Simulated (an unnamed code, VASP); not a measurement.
# One calculation of Mo, two programs

Contents of INCAR:

```
  ALGO = Fast
  EDIFF = 1E-7
  ENCUT = 520
  GGA = PS
  ISIF = 2
  ISMEAR = 0
  LASPH = True
  LCHARG = True
  LELF = True
  LREAL = False
  LVHAR = True
  LWAVE = False
  NBANDS = 36
  NELM = 60
  PREC = Accurate
  SIGMA = 0.15
```

The input KPOINTS:

```
k-points
0
Gamma
  25 25 6
```

Contents of POSCAR:

```
Mo
1.0
   -1.3711677094     -2.3749321384      0.0000000000
    1.3711677094     -2.3749321384      0.0000000000
    0.0000000000      0.0000000000     14.4682842839
Mo
4
Direct
    0.0000000000      0.0000000000      0.6028530113
    0.0000000000      0.0000000000      0.0861218588
    0.0000000000      0.0000000000      0.2583655763
    0.0000000000      0.0000000000      0.4306092938
```

Input for the unnamed code:

```yaml
crystal:
  lattice:
    - [-1.3711677094, -2.3749321384, 0.0]
    - [1.3711677094, -2.3749321384, 0.0]
    - [0.0, 0.0, 14.4682842839]
  atoms:
    - { symbol: Mo, position: [0.0, 0.0, 0.6028530113] }
    - { symbol: Mo, position: [0.0, 0.0, 0.0861218588] }
    - { symbol: Mo, position: [0.0, 0.0, 0.2583655763] }
    - { symbol: Mo, position: [0.0, 0.0, 0.4306092938] }
basis:
  ecutwfc: 420
kpoints:
  mp_grid: { grid: [25, 25, 6] }
hamiltonian:
  xc: pbesol
scf:
  occupations: { method: gaussian, width: 0.15 }
output:
  forces: true
  stress: true
  eigenvalues: true
```

Alike in both runs: task single point; functional PBEsol; k mesh 25 × 25 × 6; occupations gaussian, width 0.15 eV; no spin polarisation.

```csv
,VASP,unnamed code
version,VASP 6.6.1,unnamed code
potentials or method,"VASP PAW PBE potentials, release 64 (Mo_sv)","scalar-relativistic, plane waves, PAW"
plane-wave cutoff (eV),520,420
valence electrons in the cell,56,56
```

The unnamed code gave:

| Item | Value |
| --- | --- |
| gap on the k mesh at the Fermi level (eV) | none |
| rms of the force components (eV/Å) | 0.265 |

Question: Estimate VASP's values.

Answer: gap on the k mesh at the Fermi level (eV): none; rms of the force components (eV/Å): 0.260.

VASP's potentials were made for PBE, not for PBEsol. Atom by atom the forces differ by 0.013 eV/Å (rms over components). A gap of «none» marks a metal or a gap that the smearing closes.

Cost of the runs:

|  | unnamed code | VASP |
| --- | --- | --- |
| wall time | 21 s | not given |
| run on | 2 threads | 1 core |
| processor | Arm Neoverse V2 | Intel Xeon 6975P-C (Granite Rapids) |
| launch command | `dft run input.yaml --threads 2 --pin off --max-ram 5120MiB --backend cpu --events-out ev --progress --plain --runs-dir out` | `mpirun -np 1 vasp_std > vasp.out` |

Each time is that of a single run on a host shared with other jobs, which can slow it. A time includes anything else that the run computed. The unnamed code was a development build. These times show the scale of the cost.
